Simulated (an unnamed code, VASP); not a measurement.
## Two plane-wave programs on MgAg2SnSe4

```
Ag Mg Sn Se
1.0
    -3.11031    3.11031    6.00724
     3.11031   -3.11031    6.00724
     3.11031    3.11031   -6.00724
Ag Mg Sn Se
2 1 1 4
Cartesian
  0.0000 0.0000 0.0000
  0.0000 3.1103 3.0036
  3.1103 0.0000 3.0036
  0.0000 0.0000 6.0072
  4.6459 1.6373 -1.5048
  1.6373 1.5747 1.5048
  -1.5356 1.4730 4.5024
  1.4730 1.5356 7.5121
```

Alike in both runs: task single point; functional r2SCAN; k mesh 6 × 6 × 6; no spin polarisation.

|  | VASP | unnamed code |
| --- | --- | --- |
| version | VASP 6.6.1 | unnamed code |
| potentials or method | VASP PAW PBE potentials, release 64 (Ag, Mg, Sn_d, Se) | plane waves, PAW |
| plane-wave cutoff (eV) | 520 | 500 |
| occupations | gaussian, width 0.01 eV | fixed |
| valence electrons in the cell | 62 | 126 |

|  | VASP | unnamed code | unnamed code less VASP |
| --- | --- | --- | --- |
| gap on the k mesh at the Fermi level (eV) | 0.59 | 0.61 | +0.020 |
| pressure (GPa) | -2.7 | -2.7 | +0.08 |
| rms of the force components (eV/Å) | 0.068 | 0.075 | +0.0068 |

VASP's potentials were made for PBE, not for r2SCAN. Atom by atom the forces differ by 0.009 eV/Å (rms over components). VASP's potentials hold 62 valence electrons a cell and the unnamed code's 126, so a difference there can come from the potentials and not from the codes.

How long it took:

- unnamed code: 60 s of wall time on 2 threads of an Arm Neoverse V2, started by `dft run input.yaml --threads 2 --pin off --max-ram 3686MiB --backend cpu --events-out ev --progress --plain --runs-dir out`.

Each time is that of a single run on a host shared with other jobs, which can slow it. A time includes anything else that the run computed. The unnamed code was a development build.
